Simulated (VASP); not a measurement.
# Cu3O (Fm-3m) in VASP: single point with PBE

Aim: the single point of Cu3O with PBE.

Program: VASP 6.6.1. These are calculated values, not measurements. Logs are shortened: lines on timing, memory, paths and dates and some standing lists are left out, and cuts for length are marked.

## (1) The cell of the first run

It takes space group Fm-3m (No. 225, cubic). Conventional cell: a = 5.633 Å, b = 5.633 Å, c = 5.633 Å, α = 90.00°, β = 90.00°, γ = 90.00°. Cu (site symmetry -43m) has 10 Cu at 2.44 to 2.82 Å and 4 O at 2.44 Å within 3.2 Å. Cu (site symmetry m-3m) has 8 Cu at 2.44 Å and 6 O at 2.82 Å within 3.2 Å. O (site symmetry m-3m) has 14 Cu at 2.44 to 2.82 Å within 3.2 Å.

## (2) Single point, PBE

INCAR

```
SYSTEM = Cu3O
PREC     = Accurate       ! precision mode
ENCUT    = 600            ! plane-wave cutoff, eV
EDIFF    = 1E-6           ! SCF threshold, eV
ISMEAR   = 0              ! smearing method
SIGMA    = 0.1            ! smearing width, eV
LREAL    = .False.        ! projectors in reciprocal space
LASPH    = .True.         ! aspherical terms in the spheres
NELM     = 120            ! most SCF steps
ALGO     = Normal         ! electronic algorithm
ISIF     = 2              ! what is computed and relaxed
LWAVE    = .False.        ! write WAVECAR
LCHARG   = .True.         ! write CHGCAR
GGA      = PE             ! functional
LELF     = .True.         ! ELF
LVHAR    = .True.       
NBANDS   = 28             ! bands
GGA_COMPAT= .False.
```

KPOINTS

```
Automatic mesh
0
Gamma
  14 14 14
  0 0 0
```

POSCAR

```
Cu3O
1.0
    0.0000000000      2.8164874879      2.8164874879
    2.8164874879      0.0000000000      2.8164874879
    2.8164874879      2.8164874879      0.0000000000
Cu O
3 1
Direct
    0.2500000000      0.2500000000      0.2500000000
    0.7500000000      0.7500000000      0.7500000000
    0.5000000000      0.5000000000      0.5000000000
    0.0000000000      0.0000000000      0.0000000000
```

Potentials or basis: VASP PAW PBE potentials, release 64 (Cu, O).

The run is started by

```console
cat potpaw_PBE.64/Cu/POTCAR potpaw_PBE.64/O/POTCAR > POTCAR
mpirun -np 1 vasp_std > vasp.out
```

OUTCAR:

```text
SYSTEM = Cu3O
   PREC = Accurate
   ENCUT = 600
   EDIFF = 1E-6
   ISMEAR = 0
   LREAL = .False.
   LASPH = .True.
   NELM = 120
   ISIF = 2
   GGA = PE

 ion  position               nearest neighbor table
   1  0.250  0.250  0.250-   3 2.44   3 2.44   3 2.44   3 2.44
   2  0.750  0.750  0.750-   3 2.44   3 2.44   3 2.44   3 2.44
   3  0.500  0.500  0.500-   1 2.44   1 2.44   1 2.44   1 2.44   2 2.44   2 2.44   2 2.44   2 2.44

   4  0.000  0.000  0.000-

  LATTYP: Found a face centered cubic cell.
 ALAT       =     5.6329749758

  Lattice vectors:

 A1 = (   0.0000000000,   2.8164874879,   2.8164874879)
 A2 = (   2.8164874879,   0.0000000000,   2.8164874879)
 A3 = (   2.8164874879,   2.8164874879,   0.0000000000)

Analysis of symmetry for initial positions (statically):
=====================================================================
 Subroutine PRICEL returns:
 Original cell was already a primitive cell.

 Routine SETGRP: Setting up the symmetry group for a
 face centered cubic supercell.

 Subroutine GETGRP returns: Found 48 space group operations
 (whereof 48 operations were pure point group operations)
 out of a pool of 48 trial point group operations.

The static configuration has the point symmetry O_h .

Analysis of symmetry for dynamics (positions and initial velocities):
=====================================================================
 Subroutine PRICEL returns:
 Original cell was already a primitive cell.

 Routine SETGRP: Setting up the symmetry group for a
 face centered cubic supercell.

 Subroutine GETGRP returns: Found 48 space group operations
 (whereof 48 operations were pure point group operations)
 out of a pool of 48 trial point group operations.

The dynamic configuration has the point symmetry O_h .

 Subroutine INISYM returns: Found 48 space group operations
 (whereof 48 operations are pure point group operations),
 and found     1 'primitive' translations

----------------------------------------------------------------------------------------

                                     Primitive cell

  volume of cell :      44.6841

  direct lattice vectors                    reciprocal lattice vectors
     0.000000000  2.816487488  2.816487488    -0.177526086  0.177526086  0.177526086
     2.816487488  0.000000000  2.816487488     0.177526086 -0.177526086  0.177526086
     2.816487488  2.816487488  0.000000000     0.177526086  0.177526086 -0.177526086

  length of vectors
     3.983114804  3.983114804  3.983114804     0.307484201  0.307484201  0.307484201

  position of ions in fractional coordinates (direct lattice)
     0.250000000  0.250000000  0.250000000
     0.750000000  0.750000000  0.750000000
     0.500000000  0.500000000  0.500000000
     0.000000000  0.000000000  0.000000000

  ion indices of the primitive-cell ions
   primitive index   ion index
                 1           1
                 2           2
                 3           3
                 4           4

----------------------------------------------------------------------------------------

 KPOINTS: Automatic mesh

Automatic generation of k-mesh.
 Grid dimensions read from file:
 generate k-points for:   14   14   14

 Generating k-lattice:

  Cartesian coordinates                     Fractional coordinates (reciprocal lattice)
    -0.012680435  0.012680435  0.012680435     0.071428571  0.000000000  0.000000000
     0.012680435 -0.012680435  0.012680435     0.000000000  0.071428571  0.000000000
     0.012680435  0.012680435 -0.012680435     0.000000000  0.000000000  0.071428571

  Length of vectors
     0.021963157  0.021963157  0.021963157

  Shift w.r.t. Gamma in fractional coordinates (k-lattice)
     0.000000000  0.000000000  0.000000000

 Subroutine IBZKPT returns following result:
 ===========================================

 Found    104 irreducible k-points:

 Following reciprocal coordinates:
            Coordinates               Weight
  0.000000  0.000000  0.000000      1.000000
  0.071429  0.000000  0.000000      8.000000
  0.142857  0.000000  0.000000      8.000000
  0.214286  0.000000  0.000000      8.000000
  0.285714  0.000000  0.000000      8.000000
  0.357143  0.000000  0.000000      8.000000
[... 16 lines left out ...]
  0.214286  0.142857  0.000000     24.000000
  0.285714  0.142857  0.000000     24.000000
 [... further k-points ...]
   k-points           NKPTS =    104   k-points in BZ     NKDIM =    104   number of bands    NBANDS=     28
   number of dos      NEDOS =    301   number of ions     NIONS =      4
   total plane-waves  NPLWV =  32768
   dimension x,y,z NGX =    32 NGY =   32 NGZ =   32
   dimension x,y,z NGXF=    64 NGYF=   64 NGZF=   64
   ions per type =               3   1
   NGX,Y,Z   is equivalent  to a cutoff of  13.36, 13.36, 13.36 a.u.
   NGXF,Y,Z  is equivalent  to a cutoff of  26.71, 26.71, 26.71 a.u.
 SYSTEM =  Cu3O
   PREC   = accura    normal or accurate (medium, high low for compatibility)
   ISTART =      0    job   : 0-new  1-cont  2-samecut
   ICHARG =      2    charge: 1-file 2-atom 10-const
   ISPIN  =      1    spin polarized calculation?
   LNONCOLLINEAR =      F non collinear calculations
   LSORBIT =      F    spin-orbit coupling
   LASPH  =      T    aspherical Exc in radial PAW
   ENCUT  =  600.0 eV  44.10 Ry    6.64 a.u.   7.96  7.96  7.96*2*pi/ulx,y,z
   NELM   =    120;   NELMIN=  2; NELMDL= -5     # of ELM steps
   EDIFF  = 0.1E-05   stopping-criterion for ELM
   LREAL  =      F    real-space projection
   EDIFFG = 0.1E-04   stopping-criterion for IOM
   NSW    =      0    number of steps for IOM
   IBRION =     -1    ionic relax: 0-MD 1-quasi-New 2-CG
   NFREE  =      0    steps in history (QN), initial steepest desc. (CG)
   ISIF   =      2    stress and relaxation
   ISYM   =      2    0-nonsym 1-usesym 2-fastsym
   POTIM  = 0.5000    time-step for ionic-motion
   TEBEG  =    0.0;   TEEND  =   0.0 temperature during run
   PSTRESS=    0.0 pullay stress
   NELECT =      39.0000    total number of electrons
   NUPDOWN=      -1.0000    fix difference up-down
   EMIN   =  10.00;   EMAX   =-10.00  energy-range for DOS
   EFERMI =   0.00;   METHOD = LEGACY
   ISMEAR =     0;   SIGMA  =   0.10  broadening in eV -4-tet -1-fermi 0-gaus
   EFERMI_NEDOS =   21; number of points for ismear=-14 and -15
   IALGO  =     38    algorithm
   IMIX   =      4    mixing-type and parameters
     AMIX     =   0.40;   BMIX     =  1.00
     AMIX_MAG =   1.60;   BMIX_MAG =  1.00
  volume/ion in A,a.u.               =      11.17        75.39
  Fermi-wavevector in a.u.,A,eV,Ry     =   1.564511  2.956497 33.302896  2.447694
  Thomas-Fermi vector in A             =   2.667124
   LORBIT       =      0    0 simple, 1 ext, 2 COOP (PROOUT), +10 PAW based schemes
   GGA     = PE    functional components
   LHFCALC =     F    Hartree Fock is set to
   AEXX    =    0.0000 exact exchange contribution
   IVDW    =     0    specifies the selected vdW correction
   LEPSILON=     F    determine dielectric tensor
   LRPA    =     F    only Hartree local field effects (RPA)
 non-spin polarized calculation
 Gauss-broadening in eV      SIGMA  =   0.10
  energy-cutoff  :      600.00
  volume of cell :       44.68
 maximum number of plane-waves:      1524
   NGX = 15   NGY = 15   NGZ = 15

 number of electron      39.0000002 magnetization

 Free energy of the ion-electron system (eV)
  ---------------------------------------------------
  ext. energy  EPLUGINS =         0.00000000
  ---------------------------------------------------
  free energy    TOTEN  =       -15.19019951 eV

  energy without entropy =      -15.18635221  energy(sigma->0) =      -15.18827586

 E-fermi :   6.0161     XC(G=0): -12.3442

 val. band max:        6.0127380329   @ k =  -0.2143   0.2857   0.0714
 cond. band min:       6.1041128753   @ k =   0.5000   0.2857   0.1429
 fundamental gap:      0.0913748425
 Fermi energy:         6.0160727497

 k-point     1 :       0.0000    0.0000    0.0000
  band No.  band energies     occupation
      1     -11.5248      2.00000
      2       0.6091      2.00000
      3       1.7996      2.00000
      4       1.7996      2.00000
      5       1.7996      2.00000
      6       2.6763      2.00000
[... 20 lines left out ...]
     27      15.4637      0.00000
     28      20.0418      0.00000

 k-point     2 :       0.0714    0.0000    0.0000
  band No.  band energies     occupation
      1     -11.5136      2.00000
      2       0.4640      2.00000
      3       1.7894      2.00000
      4       1.7894      2.00000
      5       2.0205      2.00000
      6       2.7186      2.00000
[... 20 lines left out ...]
     27      16.0568      0.00000
     28      20.3826      0.00000

 k-point     3 :       0.1429    0.0000    0.0000
  band No.  band energies     occupation
      1     -11.4821      2.00000
      2       0.2001      2.00000
      3       1.7668      2.00000
      4       1.7668      2.00000
      5       2.4987      2.00000
      6       2.8311      2.00000
[... 20 lines left out ...]
     27      17.3194      0.00000
     28      20.7539      0.00000

 k-point     4 :       0.2143    0.0000    0.0000
  band No.  band energies     occupation
      1     -11.4363      2.00000
      2      -0.0367      2.00000
      3       1.7448      2.00000
      4       1.7448      2.00000
      5       2.9728      2.00000
      6       2.9728      2.00000
[... 20 lines left out ...]
     27      18.4689      0.00000
     28      20.9350      0.00000

 k-point     5 :       0.2857    0.0000    0.0000
  band No.  band energies     occupation
      1     -11.3850      2.00000
      2      -0.2130      2.00000
      3       1.7307      2.00000
      4       1.7307      2.00000
      5       3.0634      2.00000
      6       3.0634      2.00000
[... 20 lines left out ...]
     27      18.9885      0.00000
     28      21.0721      0.00000

 k-point     6 :       0.3571    0.0000    0.0000
  band No.  band energies     occupation
      1     -11.3385      2.00000
      2      -0.3294      2.00000
      3       1.7247      2.00000
      4       1.7247      2.00000
      5       3.0602      2.00000
      6       3.0788      2.00000
[... 463 lines left out ...]
      5       2.2687      2.00000
      6       2.7664      2.00000
[... 20 lines left out ...]
     27      16.9043      0.00000
     28      20.3595      0.00000

 k-point    22 :       0.1429    0.1429    0.0000
  band No.  band energies     occupation
      1     -11.4686      2.00000
      2       0.1134      2.00000
      3       1.8696      2.00000
      4       1.8696      2.00000
      5       2.3961      2.00000
      6       2.7847      2.00000
[... 20 lines left out ...]
     27      17.4387      0.00000
     28      19.8185      0.00000

 k-point    23 :       0.2143    0.1429    0.0000
  band No.  band energies     occupation
      1     -11.4351      2.00000
      2      -0.0317      2.00000
      3       1.8444      2.00000
      4       1.8902      2.00000
      5       2.6767      2.00000
      6       2.8686      2.00000
[... 20 lines left out ...]
     27      18.6275      0.00000
     28      19.7157      0.00000

 k-point    24 :       0.2857    0.1429    0.0000
  band No.  band energies     occupation
      1     -11.3914      2.00000
      2      -0.1465      2.00000
      3       1.7603      2.00000
      4       1.8886      2.00000
      5       2.9667      2.00000
      6       2.9768      2.00000
[... 20 lines left out ...]
     27      19.5969      0.00000
     28      19.7841      0.00000

 [... further k-points ...]

------------------------ aborting loop because EDIFF is reached ----------------------------------------

  FORCE on cell =-STRESS in cart. coord.  units (eV):
  Direction    XX          YY          ZZ          XY          YZ          ZX
  --------------------------------------------------------------------------------------
  -------------------------------------------------------------------------------------
  Total        0.0493755      0.0493755      0.0493755     -0.0000000     -0.0000000      0.0000000
  in kB        1.7703872      1.7703872      1.7703872     -0.0000000     -0.0000000      0.0000000
  external PRESSURE =       1.7703872 kB  Pullay stress =       0.0000000 kB

 VOLUME and BASIS-vectors are now :
 -----------------------------------------------------------------------------
  energy-cutoff  :      600.00
  volume of cell :       44.68
      direct lattice vectors                 reciprocal lattice vectors
     0.000000000  2.816487488  2.816487488    -0.177526086  0.177526086  0.177526086
     2.816487488  0.000000000  2.816487488     0.177526086 -0.177526086  0.177526086
     2.816487488  2.816487488  0.000000000     0.177526086  0.177526086 -0.177526086

 POSITION                                       TOTAL-FORCE (eV/Angst)
 -----------------------------------------------------------------------------------
      1.40824      1.40824      1.40824        -0.000000     -0.000000     -0.000000
      4.22473      4.22473      4.22473         0.000000      0.000000      0.000000
      2.81649      2.81649      2.81649        -0.000000      0.000000     -0.000000
      0.00000      0.00000      0.00000        -0.000000      0.000000     -0.000000
 -----------------------------------------------------------------------------------
    total drift:                               -0.000000     -0.000000      0.000000

  FREE ENERGIE OF THE ION-ELECTRON SYSTEM (eV)
  ---------------------------------------------------
  free  energy   TOTEN  =       -15.1901995057 eV

  energy  without entropy=      -15.1863522070  energy(sigma->0) =      -15.18827586
```

It took 2 min on 1 thread of Intel Xeon (Emerald Rapids), shared host; peak memory 0.27 GiB.

Results:

* Free energy: -15.1902 eV
* Pressure: 0.2 GPa
* Band gap on the k mesh: zero (an odd number of electrons rules out a gap without spin polarisation)

The gap in the log of VASP goes by the Fermi energy; the results here count the filled bands.